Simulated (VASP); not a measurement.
# Cd8I15 (a cell with a defect) in VASP: single point with PBE

Aim: the single point of Cd8I15 (a cell with a defect) with PBE.

All numbers are computed with VASP 6.6.1; they aren't measurements. Logs are shortened: lines on timing, memory, paths and dates and some standing lists are left out, and cuts for length are marked.

## Step 1: The cell of the first run

The cell holds a defect, 23 atoms: a = 8.442 Å, b = 8.442 Å, c = 13.644 Å, α = 90.00°, β = 90.00°, γ = 60.00°.

## Step 2: Single point, PBE

INCAR

```
ALGO = Normal ; EDIFF = 1E-6
ENCUT = 520 ; GGA = PE
ISIF = 2 ; ISMEAR = -1
LASPH = True ; LCHARG = False
LREAL = Auto ; LWAVE = False
NBANDS = 118 ; NELM = 80
PREC = Accurate ; SIGMA = 0.1
```

KPOINTS

```
k-points
0
Gamma
  2 2 1
```

POSCAR

```
Cd8I15
1.0
    4.2210316800      7.3110413400      0.0000000000
   -4.2210340000      7.3110426700      0.0000000000
    0.0000000000      0.0000000000     13.6437640000
Cd I
8 15
Direct
    0.0018030442     -0.0013743773     -0.0004906271
   -0.0095688654      0.0211937445      0.4953876364
    0.0016329499      0.4997483397     -0.0005975624
   -0.0079174192      0.4907158584      0.4968592245
    0.5012474923     -0.0004772422     -0.0068560992
    0.5013137382     -0.0006597505      0.5044282502
    0.5006211337      0.4996476373     -0.0006694634
    0.5177798332      0.4912064388      0.4975749361
    0.1721046101      0.1640749664      0.1253609341
    0.1655063428      0.1665124034      0.6313141300
    0.3326053022      0.3366548380      0.8683731997
    0.1681636563      0.6657947131      0.1274687835
    0.3316413413      0.8321500391      0.3784029832
    0.3328449152      0.3356094577      0.3783170099
    0.3327028171      0.8304759286      0.8686341980
    0.6658017265      0.1640231233      0.1253301508
    0.8325052139      0.3355997326      0.3605567349
    0.6707986241      0.1655064241      0.6314249499
    0.8346659757      0.3327197852      0.8729021552
    0.6656508340      0.6706492433      0.1253362342
    0.8383658808      0.8318120495      0.3783714670
    0.6691225436      0.6643754716      0.6316031265
    0.8389919895      0.8305938229      0.8687097637
```

Potentials or basis: VASP PAW PBE potentials, release 64 (Cd, I).

Launch:

```bash
> cat potpaw_PBE.64/Cd/POTCAR potpaw_PBE.64/I/POTCAR > POTCAR
> mpirun -np 1 vasp_std > vasp.out
```

OUTCAR:

```text
EDIFF = 1E-6
   ENCUT = 520
   GGA = PE
   ISIF = 2
   ISMEAR = -1
   LASPH = True
   LREAL = Auto
   NELM = 80
   PREC = Accurate

 ion  position               nearest neighbor table
   1  0.002  0.999  1.000-  19 2.99  12 2.99   9 3.00  16 3.00  23 3.01  15 3.01
   2  0.990  0.021  0.495-  17 2.94  13 2.97  21 2.97  18 2.99  10 2.99
   3  0.002  0.500  0.999-  19 2.99  12 2.99   9 3.00  20 3.00  23 3.01  11 3.01
   4  0.992  0.491  0.497-  17 2.96  14 2.97  21 2.98  22 2.99  10 3.00
   5  0.501  1.000  0.993-  11 3.00  15 3.00  23 3.00  20 3.01  16 3.01   9 3.01
   6  0.501  0.999  0.504-  14 3.00  22 3.00  13 3.00  18 3.00  10 3.00  21 3.01
   7  0.501  0.500  0.999-  19 2.99  12 2.99  16 3.00  20 3.00  15 3.01  11 3.01
   8  0.518  0.491  0.498-  17 2.96  14 2.98  13 2.98  22 3.00  18 3.00
   9  0.172  0.164  0.125-   1 3.00   3 3.00   5 3.01
  10  0.166  0.167  0.631-   2 2.99   4 3.00   6 3.00
  11  0.333  0.337  0.868-   5 3.00   7 3.01   3 3.01
  12  0.168  0.666  0.127-   7 2.99   3 2.99   1 2.99
  13  0.332  0.832  0.378-   2 2.97   8 2.98   6 3.00
  14  0.333  0.336  0.378-   4 2.97   8 2.98   6 3.00
  15  0.333  0.830  0.869-   5 3.00   7 3.01   1 3.01
  16  0.666  0.164  0.125-   7 3.00   1 3.00   5 3.01
  17  0.833  0.336  0.361-   2 2.94   4 2.96   8 2.96
  18  0.671  0.166  0.631-   2 2.99   8 3.00   6 3.00
  19  0.835  0.333  0.873-   7 2.99   3 2.99   1 2.99
  20  0.666  0.671  0.125-   3 3.00   7 3.00   5 3.01
  21  0.838  0.832  0.378-   2 2.97   4 2.98   6 3.01
  22  0.669  0.664  0.632-   4 2.99   8 3.00   6 3.00
  23  0.839  0.831  0.869-   5 3.00   3 3.01   1 3.01

  LATTYP: Found a hexagonal cell.
 ALAT       =     8.4420656804
 C/A-ratio  =     1.6161641613

  Lattice vectors:

 A1 = (   4.2210340000,  -7.3110426700,   0.0000000000)
 A2 = (   4.2210316800,   7.3110413400,   0.0000000000)
 A3 = (   0.0000000000,   0.0000000000,  13.6437640000)

Analysis of symmetry for initial positions (statically):
=====================================================================
 Subroutine PRICEL returns:
 Original cell was already a primitive cell.

 Routine SETGRP: Setting up the symmetry group for a
 hexagonal supercell.

 Subroutine GETGRP returns: Found  1 space group operations
 (whereof  1 operations were pure point group operations)
 out of a pool of 24 trial point group operations.

The static configuration has the point symmetry C_1 .

Analysis of symmetry for dynamics (positions and initial velocities):
=====================================================================
 Subroutine PRICEL returns:
 Original cell was already a primitive cell.

 Routine SETGRP: Setting up the symmetry group for a
 hexagonal supercell.

 Subroutine GETGRP returns: Found  1 space group operations
 (whereof  1 operations were pure point group operations)
 out of a pool of 24 trial point group operations.

The dynamic configuration has the point symmetry C_1 .

 Subroutine INISYM returns: Found  1 space group operations
 (whereof  1 operations are pure point group operations),
 and found     1 'primitive' translations

----------------------------------------------------------------------------------------

                                     Primitive cell

  volume of cell :     842.0972

  direct lattice vectors                    reciprocal lattice vectors
     4.221031680  7.311041340  0.000000000     0.118454432  0.068389723  0.000000000
    -4.221034000  7.311042670  0.000000000    -0.118454410  0.068389685  0.000000000
     0.000000000  0.000000000 13.643764000     0.000000000  0.000000000  0.073293557

  length of vectors
     8.442063369  8.442065680 13.643764000     0.136779408  0.136779371  0.073293557

  position of ions in fractional coordinates (direct lattice)
     0.001803044  0.998625623  0.999509373
     0.990431135  0.021193745  0.495387636
     0.001632950  0.499748340  0.999402438
     0.992082581  0.490715858  0.496859224
     0.501247492  0.999522758  0.993143901
     0.501313738  0.999340250  0.504428250
[... 15 lines left out ...]
     0.669122544  0.664375472  0.631603126
     0.838991990  0.830593823  0.868709764

  ion indices of the primitive-cell ions
   primitive index   ion index
                 1           1
                 2           2
                 3           3
                 4           4
                 5           5
                 6           6
[... 15 lines left out ...]
                22          22
                23          23

----------------------------------------------------------------------------------------

 KPOINTS: k-points

Automatic generation of k-mesh.
 Grid dimensions read from file:
 generate k-points for:    2    2    1

 Generating k-lattice:

  Cartesian coordinates                     Fractional coordinates (reciprocal lattice)
     0.059227216  0.034194861  0.000000000     0.500000000  0.000000000  0.000000000
    -0.059227205  0.034194843  0.000000000     0.000000000  0.500000000  0.000000000
     0.000000000  0.000000000  0.073293557     0.000000000  0.000000000  1.000000000

  Length of vectors
     0.068389704  0.068389685  0.073293557

  Shift w.r.t. Gamma in fractional coordinates (k-lattice)
     0.000000000  0.000000000  0.000000000

 Subroutine IBZKPT returns following result:
 ===========================================

 Found      4 irreducible k-points:

 Following reciprocal coordinates:
            Coordinates               Weight
  0.000000  0.000000  0.000000      1.000000
  0.500000 -0.000000  0.000000      1.000000
  0.500000  0.500000  0.000000      1.000000
  0.000000  0.500000  0.000000      1.000000
   k-points           NKPTS =      4   k-points in BZ     NKDIM =      4   number of bands    NBANDS=    118
   number of dos      NEDOS =    301   number of ions     NIONS =     23
   total plane-waves  NPLWV = 442368
   dimension x,y,z NGX =    64 NGY =   64 NGZ =  108
   dimension x,y,z NGXF=   128 NGYF=  128 NGZF=  216
   ions per type =               8  15
   NGX,Y,Z   is equivalent  to a cutoff of  12.60, 12.60, 13.16 a.u.
   NGXF,Y,Z  is equivalent  to a cutoff of  25.21, 25.21, 26.32 a.u.
 SYSTEM =  unknown system
   PREC   = accura    normal or accurate (medium, high low for compatibility)
   ISTART =      0    job   : 0-new  1-cont  2-samecut
   ICHARG =      2    charge: 1-file 2-atom 10-const
   ISPIN  =      1    spin polarized calculation?
   LNONCOLLINEAR =      F non collinear calculations
   LSORBIT =      F    spin-orbit coupling
   LASPH  =      T    aspherical Exc in radial PAW
   ENCUT  =  520.0 eV  38.22 Ry    6.18 a.u.  15.70 15.70 25.37*2*pi/ulx,y,z
   NELM   =     80;   NELMIN=  2; NELMDL= -5     # of ELM steps
   EDIFF  = 0.1E-05   stopping-criterion for ELM
   LREAL  =      T    real-space projection
   EDIFFG = 0.1E-04   stopping-criterion for IOM
   NSW    =      0    number of steps for IOM
   IBRION =     -1    ionic relax: 0-MD 1-quasi-New 2-CG
   NFREE  =      0    steps in history (QN), initial steepest desc. (CG)
   ISIF   =      2    stress and relaxation
   ISYM   =      2    0-nonsym 1-usesym 2-fastsym
   POTIM  = 0.5000    time-step for ionic-motion
   TEBEG  =    0.0;   TEEND  =   0.0 temperature during run
   PSTRESS=    0.0 pullay stress
   NELECT =     201.0000    total number of electrons
   NUPDOWN=      -1.0000    fix difference up-down
   EMIN   =  10.00;   EMAX   =-10.00  energy-range for DOS
   EFERMI =   0.00;   METHOD = LEGACY
   ISMEAR =    -1;   SIGMA  =   0.10  broadening in eV -4-tet -1-fermi 0-gaus
   EFERMI_NEDOS =   21; number of points for ismear=-14 and -15
   IALGO  =     38    algorithm
   IMIX   =      4    mixing-type and parameters
     AMIX     =   0.40;   BMIX     =  1.00
     AMIX_MAG =   1.60;   BMIX_MAG =  1.00
  volume/ion in A,a.u.               =      36.61       247.08
  Fermi-wavevector in a.u.,A,eV,Ry     =   1.015514  1.919044 14.031275  1.031270
  Thomas-Fermi vector in A             =   2.148805
   LORBIT       =      0    0 simple, 1 ext, 2 COOP (PROOUT), +10 PAW based schemes
   GGA     = PE    functional components
   LHFCALC =     F    Hartree Fock is set to
   AEXX    =    0.0000 exact exchange contribution
   IVDW    =     0    specifies the selected vdW correction
   LEPSILON=     F    determine dielectric tensor
   LRPA    =     F    only Hartree local field effects (RPA)
 non-spin polarized calculation
  energy-cutoff  :      520.00
  volume of cell :      842.10
 maximum number of plane-waves:     22695
 NGX is ok and might be reduce to    64

 number of electron     200.9999973 magnetization

 Free energy of the ion-electron system (eV)
  ---------------------------------------------------
  ext. energy  EPLUGINS =         0.00000000
  ---------------------------------------------------
  free energy    TOTEN  =       -40.09610940 eV

  energy without entropy =      -39.93838190  energy(sigma->0) =      -40.01724565

 E-fermi :   3.9668     XC(G=0):  -8.4168

 val. band max:        3.6365392985   @ k =   0.0000   0.0000   0.0000
 cond. band min:       4.0723259597   @ k =   0.0000   0.0000   0.0000
 fundamental gap:      0.4357866613
 Fermi energy:         3.9668412602

 k-point     1 :       0.0000    0.0000    0.0000
  band No.  band energies     occupation
      1     -10.3652      2.00000
      2     -10.0934      2.00000
      3      -9.9708      2.00000
      4      -9.8251      2.00000
      5      -9.8155      2.00000
      6      -9.8135      2.00000
[... 104 lines left out ...]
    111       6.4299      0.00000
    112       6.7049      0.00000

 k-point     2 :       0.5000   -0.0000    0.0000
  band No.  band energies     occupation
      1     -10.1467      2.00000
      2     -10.0822      2.00000
      3      -9.9051      2.00000
      4      -9.8619      2.00000
      5      -9.8404      2.00000
      6      -9.8330      2.00000
[... 104 lines left out ...]
    111       6.9239      0.00000
    112       7.0878      0.00000

 k-point     3 :       0.5000    0.5000    0.0000
  band No.  band energies     occupation
      1     -10.1468      2.00000
      2     -10.0825      2.00000
      3      -9.9045      2.00000
      4      -9.8619      2.00000
      5      -9.8402      2.00000
      6      -9.8320      2.00000
[... 104 lines left out ...]
    111       6.9218      0.00000
    112       7.0897      0.00000

 k-point     4 :       0.0000    0.5000    0.0000
  band No.  band energies     occupation
      1     -10.1472      2.00000
      2     -10.0833      2.00000
      3      -9.9028      2.00000
      4      -9.8627      2.00000
      5      -9.8377      2.00000
      6      -9.8297      2.00000
[... 104 lines left out ...]
    111       6.9171      0.00000
    112       7.0953      0.00000
 [bands above 112 left out]

------------------------ aborting loop because EDIFF is reached ----------------------------------------

  FORCE on cell =-STRESS in cart. coord.  units (eV):
  Direction    XX          YY          ZZ          XY          YZ          ZX
  --------------------------------------------------------------------------------------
  -------------------------------------------------------------------------------------
  Total       11.3262246     11.3132473      8.4761069     -0.0489144     -0.0092592      0.0421539
  in kB       21.5493188     21.5246282     16.1266739     -0.0930648     -0.0176167      0.0802022
  external PRESSURE =      19.7335403 kB  Pullay stress =       0.0000000 kB

 VOLUME and BASIS-vectors are now :
 -----------------------------------------------------------------------------
  energy-cutoff  :      520.00
  volume of cell :      842.10
      direct lattice vectors                 reciprocal lattice vectors
     4.221031680  7.311041340  0.000000000     0.118454432  0.068389723  0.000000000
    -4.221034000  7.311042670  0.000000000    -0.118454410  0.068389685  0.000000000
     0.000000000  0.000000000 13.643764000     0.000000000  0.000000000  0.073293557

 POSITION                                       TOTAL-FORCE (eV/Angst)
 -----------------------------------------------------------------------------------
     -4.20762      7.31418     13.63707         0.001608     -0.000251      0.000702
      4.09118      7.39603      6.75895         0.004850     -0.002639      0.004987
     -2.10256      3.66562     13.63561         0.000720      0.002252      0.000593
      2.11628     10.84080      6.77903        -0.000367      0.006018      0.005596
     -2.10324     10.97219     13.55022         0.000366      0.000419      0.000834
     -2.10219     10.97134      6.88230        -0.001156      0.000416      0.000452
[... 15 lines left out ...]
      0.02004      9.74926      8.61744        -0.000768      0.001272      0.020441
      0.03545     12.20641     11.85247        -0.001901     -0.002297     -0.024174
 -----------------------------------------------------------------------------------
    total drift:                                0.005621     -0.007317     -0.004083

  FREE ENERGIE OF THE ION-ELECTRON SYSTEM (eV)
  ---------------------------------------------------
  free  energy   TOTEN  =       -40.0961094036 eV

  energy  without entropy=      -39.9383819010  energy(sigma->0) =      -40.01724565
```

It took 11 min on 1 thread of Intel Xeon Platinum 8488C (Sapphire Rapids), shared host; peak memory 0.95 GiB.

Results:

```yaml
Free_energy: -40.0961 eV
Pressure: 2.0 GPa
Largest_force: 0.027 eV/Å
Band_gap_on_the_k_mesh: zero (an odd number of electrons rules out a gap without spin polarisation)
```

Forces in eV/Å, atoms in the order of the input:
```
Cd   0.002  0.000  0.001
Cd   0.005 -0.003  0.005
Cd   0.001  0.002  0.001
Cd   0.000  0.006  0.006
Cd   0.000  0.000  0.001
Cd  -0.001  0.000  0.000
Cd   0.001  0.001  0.002
Cd  -0.004 -0.003  0.006
I    0.000  0.001  0.022
I    0.000  0.000  0.020
I    0.002 -0.001 -0.020
I    0.000  0.000  0.024
I    0.001  0.002 -0.020
I    0.001  0.001 -0.017
I   -0.004  0.003 -0.022
I    0.000 -0.003  0.024
I    0.003 -0.002 -0.022
I   -0.003 -0.001  0.019
I    0.000  0.000 -0.027
I   -0.001  0.001  0.021
I   -0.001 -0.004 -0.019
I   -0.001  0.001  0.020
I   -0.002 -0.002 -0.024
```

Stress tensor (GPa, compression positive):
```
 2.15 -0.01  0.01
-0.01  2.15  0.00
 0.01  0.00  1.61
```

Caveat: the k points lie up to 0.46 Å⁻¹ apart, too coarse for converged energies and pressures of a metal; spin-orbit coupling is left out, which moves the levels of the heavy elements; an odd number of electrons without spin polarisation forces a metal; a magnetic or distorted state may lie lower.

The gap in the log of VASP goes by the Fermi energy; the results here count the filled bands.